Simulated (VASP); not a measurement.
Here is a VASP 6.6.1 calculation.

File INCAR:

```
PREC = Accurate
ENCUT = 400
EDIFF = 1E-6
ISMEAR = 0
SIGMA = 0.04
LREAL = False
LASPH = True
NELM = 120
ALGO = Normal
ISIF = 2
LWAVE = False
LCHARG = False
LDIPOL = True
IDIPOL = 3
DIPOL = 0.5 0.5 0.373
GGA = PS
NBANDS = 20
GGA_COMPAT = False
NELMDL = -8
```

The input KPOINTS:

```
Automatic mesh
0
Gamma
  12 12 1
```

File POSCAR:

```
Te2Mo
1.0
    3.4345209457      0.0000000000      0.0000000000
   -1.7172604729      2.9743823888      0.0000000000
    0.0000000000      0.0000000000     25.1600000000
Te Mo
2 1
Direct
    0.6666666667      0.3333333333      0.3009446372
    0.6666666667      0.3333333333      0.4459293741
    0.3333333333      0.6666666667      0.3733135803
```

Potentials or basis: VASP PAW PBE potentials, release 64 (Te, Mo_sv).

Launch:

```console
$ cat potpaw_PBE.64/Te/POTCAR potpaw_PBE.64/Mo_sv/POTCAR > POTCAR
$ mpirun -np 1 vasp_std > vasp.out
```

(1) Predict the largest force.

(2) What does it give for the band gap on the k mesh?

Results:

(1) 0.094 eV/Å.

(2) 1.25 eV, indirect (least direct gap 1.35 eV).

Caveat: the PAW data sets were made with another functional, which shifts forces and pressure a little; spin-orbit coupling is left out, which moves the levels of the heavy elements.

The PBEsol single point behind this (3 atoms in its input) took 3.5 min (wall time) on one MPI rank of AMD EPYC 7R43 (Zen 3). The host was shared with other jobs, which can slow a run.
